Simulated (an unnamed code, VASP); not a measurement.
Two plane-wave programs on Os3C2

```
CELL_PARAMETERS angstrom
4.13211 0.00000 0.00000
0.00000 4.13211 0.00000
0.00000 0.00000 4.13211
ATOMIC_POSITIONS crystal
Os 0.50000 0.00000 0.00000
Os 0.00000 0.50000 0.00000
Os 0.00000 0.00000 0.50000
C 0.50000 0.50000 0.50000
C 0.00000 0.00000 0.00000
```

Change from the starting cell: species swapped into the Tl2F3 type (Pm-3m, No. 221).

Alike in both runs: task relaxation of cell and atoms; functional PBE; k mesh 4 × 4 × 4; occupations gaussian, width 0.1 eV; no spin polarisation.

|  | VASP | unnamed code |
| --- | --- | --- |
| version | VASP 6.6.1 | unnamed code |
| potentials or method | VASP PAW PBE potentials, release 64 (Os_sv_GW, C) | scalar-relativistic, plane waves, PAW |
| plane-wave cutoff (eV) | 700 | 420 |
| valence electrons in the cell | 56 | 56 |

The unnamed code gave:

| Quantity | Value |
| --- | --- |
| gap on the k mesh at the Fermi level, each at its own relaxed structure (eV) | none |
| relaxed volume (Å³/atom) | 12.85 |
| relaxed length of the cell vector where the two differ most in proportion (Å) | 4.005 |

Problem. Which values does VASP return?

Solution. gap on the k mesh at the Fermi level, each at its own relaxed structure (eV): none; relaxed volume (Å³/atom): 12.87; relaxed length of the cell vector where the two differ most in proportion (Å): 4.007.

A gap of «none» marks a metal or a gap that the smearing closes.

The k mesh is coarse, so the values compare programs but aren't converged. Spin-orbit coupling is off throughout.

Cost of the runs:

- unnamed code: 8.5 s of wall time on 1 thread of an Arm Neoverse V1, started by `dft run input.yaml --threads 1 --pin off --max-ram 2048MiB --backend cpu --events-out ev --progress --plain --runs-dir out`.

Each time is that of a single run on a host shared with other jobs, which can slow it. The unnamed code's time covers its whole relaxation, of 5 steps. The unnamed code was a development build.
